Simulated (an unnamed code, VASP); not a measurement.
**InP in VASP and in the unnamed code**

File INCAR:

```
SYSTEM = InP
  PREC = Accurate
  ENCUT = 520
  EDIFF = 1E-6
  ISMEAR = -1
  SIGMA = 0.02
  LREAL = .False.
  LASPH = .True.
  NELM = 80
  ALGO = Normal
  ISIF = 2
  LWAVE = .False.
  LCHARG = .True.
  GGA = PE
  LELF = .True.
  LVHAR = .True.
  NBANDS = 16
```

File KPOINTS:

```
regular mesh
0
Gamma
  8 8 8
  0 0 0
```

POSCAR

```
InP
1.0
    0.0304948676      2.9547446261      2.9547446261
    2.9547446261      0.0304948676      2.9547446261
    2.9547446261      2.9547446261      0.0304948676
In P
1 1
Direct
    0.0008707381      0.0008707381      0.0008707381
    0.2491292619      0.2491292619      0.2491292619
```

Input for the unnamed code:

```yaml
crystal:
  lattice:
    - [0.0304948676, 2.9547446261, 2.9547446261]
    - [2.9547446261, 0.0304948676, 2.9547446261]
    - [2.9547446261, 2.9547446261, 0.0304948676]
  atoms:
    - { symbol: In, position: [0.0008707381, 0.0008707381, 0.0008707381] }
    - { symbol: P, position: [0.2491292619, 0.2491292619, 0.2491292619] }
kpoints:
  mp_grid: { grid: [8, 8, 8] }
  band_path:
    path:
      - [0.0, 0.0, 0.0]
      - [-0.5, -0.5, 0.0]
      - [-0.375, -0.375, 0.25]
      - [-0.375, 0.0, 0.375]
      - [0.0, 0.0, 0.5]
      - [-0.5, -0.25, 0.25]
    npoints: 1
hamiltonian:
  xc: pbe
scf:
  occupations: { method: fermi_dirac, width: 0.02 }
  n_extra_bands: 4
output:
  forces: true
  stress: true
  eigenvalues: true
  write_density: true
  write_potential: true
  elf: true
  volumetric_format: npy
```

Change from the starting cell: epitaxial_111 strain -1.0%.

Alike in both runs: task single point; functional PBE; k mesh 8 × 8 × 8; occupations fermi-dirac, width 0.02 eV; no spin polarisation.

|  | VASP | unnamed code |
| --- | --- | --- |
| version | VASP 6.6.1 | unnamed code |
| potentials or method | VASP PAW PBE potentials, release 64 (In_d, P) | plane waves, PAW |
| plane-wave cutoff (eV) | 520 | 420 |
| valence electrons in the cell | 18 | 18 |

VASP gave:

* pressure (GPa): 2.6
* traceless stress, the component that is largest in VASP (GPa): -0.46

Problem. Which values does the unnamed code return?

Solution. Pressure (GPa): 2.7; traceless stress, the component that is largest in VASP (GPa): -0.46.

Time and hardware:

|  | VASP | unnamed code |
| --- | --- | --- |
| wall time | not given | 2.3 s |
| run on | 1 core | 2 threads |
| processor | Intel Xeon 8259CL | AMD EPYC 7R13 (Zen 3) |
| launch command | `mpirun -np 1 vasp_std > vasp.out` | `dft run input.yaml --threads 2 --pin off --max-ram 29491MiB --backend cpu --events-out ev --progress --plain --runs-dir out` |

Each run was timed once on a shared host, so it is rough. A run may also have computed things that aren't shown. The unnamed code was a development build.
